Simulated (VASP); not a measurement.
The system is NaF.

```xyz
4
Lattice="3.9405 0.0000 0.0000 -1.9703 3.4126 0.0000 0.0000 0.0000 4.6563" Properties=species:S:1:pos:R:3 pbc="T T T"
Na    0.0000    2.2750    1.1641
Na    1.9703    1.1375    3.4923
F     1.9703    1.1375    1.1641
F     0.0000    2.2750    3.4923
```

* Program: VASP 6.6.1
* Task: relaxation of cell and atoms
* Functional: PBEsol
* Potentials or basis: VASP PAW PBE potentials, release 64 (Na_pv, F)
* Cutoff: 600 eV
* k mesh: 6 × 6 × 6
* Occupations: fermi-dirac, width 0.02 eV
* Spin: no spin polarisation

At the start: pressure -1.5 GPa; volume 15.65 Å³/atom.

How do energy, volume and symmetry change on relaxing?

Over 9 steps the energy falls by 3.3 meV/atom and the volume is 15.00 Å³/atom (-4.2 %); space group P6_3/mmc (No. 194, to 0.1 Å) before and after.

Step by step:
| step | energy change (eV) | largest force (eV/Å) | pressure (GPa) | volume (Å³) |
| --- | --- | --- | --- | --- |
| 1 | 0.0000 | 0.0000 | -1.52 | 62.61 |
| 2 | -0.0098 | 0.0000 | -0.72 | 61.28 |
| 3 | -0.0126 | 0.0000 | -0.26 | 60.48 |
| 4 | -0.0104 | 0.0000 | 0.84 | 58.91 |
| 5 | -0.0130 | 0.0000 | -0.11 | 60.10 |
| 6 | -0.0130 | 0.0000 | 0.10 | 59.89 |
| 7 | -0.0130 | 0.0000 | -0.04 | 59.99 |
| 8 | -0.0130 | 0.0000 | 0.06 | 59.94 |
| 9 | -0.0130 | 0.0000 | -0.01 | 60.00 |

Final structure:
```
Na F
1.0
     3.88935    0.00000    0.00000
    -1.94467    3.36827    0.00000
     0.00000    0.00000    4.57987
Na F
2 2
Direct
  0.33333 0.66667 0.25000
  0.66667 0.33333 0.75000
  0.66667 0.33333 0.25000
  0.33333 0.66667 0.75000
```

Caveat: the PAW data sets were made with another functional, which shifts forces and pressure a little.

Run time: the PBEsol cell relaxation behind this (4 atoms in its input) took 1.9 min of wall time on one MPI rank of Intel Xeon Platinum 8488C (Sapphire Rapids). Launch command: `mpirun -np 1 vasp_std > vasp.out`. The host was shared with other jobs, which can slow a run.
